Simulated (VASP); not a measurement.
Write the native input for VASP 6.6.1 that does the following.

```
Task                   : single point
Functional             : PBE
Potentials or basis    : VASP PAW PBE potentials, release 64 (Cs_sv, Br)
Cutoff                 : 500 eV
k mesh                 : 6 × 6 × 6
Occupations            : fermi-dirac, width 0.05 eV
Spin                   : no spin polarisation
Dipole correction      : no
Further INCAR settings : ALGO = Normal; EDIFF = 1e-06; NBANDS = 15
```

The structure of CsBr lies in POSCAR:

```
CsBr
1.0
    4.3825448296      0.0000000000      0.0000000000
    0.0000000000      4.3825448296      0.0000000000
    0.0000000000      0.0000000000      4.3825448296
Cs Br
1 1
Direct
    0.0000000000      0.0000000000      0.0000000000
    0.5000000000      0.5000000000      0.5000000000
```

This cell differs from its parent crystal: volume scaled by 1.04.

The input as run:

INCAR

```
PREC = Accurate ; ENCUT = 500
EDIFF = 1E-6 ; ISMEAR = -1
SIGMA = 0.05 ; LREAL = False
LASPH = True ; NELM = 120
ALGO = Normal ; ISIF = 2
LWAVE = False ; LCHARG = False
GGA = PE ; NBANDS = 15
GGA_COMPAT = False
```

KPOINTS

```
Automatic mesh
0
Gamma
  6 6 6
```

Potentials or basis: VASP PAW PBE potentials, release 64 (Cs_sv, Br).

Command:

```sh
$ cat potpaw_PBE.64/Cs_sv/POTCAR potpaw_PBE.64/Br/POTCAR > POTCAR
$ mpirun -np 1 vasp_std > vasp.out
```

Results of the run:

```json
{"Pressure": "0.1 GPa", "Band gap on the k mesh": "4.26 eV, indirect (least direct gap 4.28 eV)"}
```

Caveat: spin-orbit coupling is left out, which moves the levels of the heavy elements.

Run time: 10 s on 1 thread of AMD EPYC 9R45 96-Core Processor (Zen 5) (shared host), peak memory 0.15 GiB.
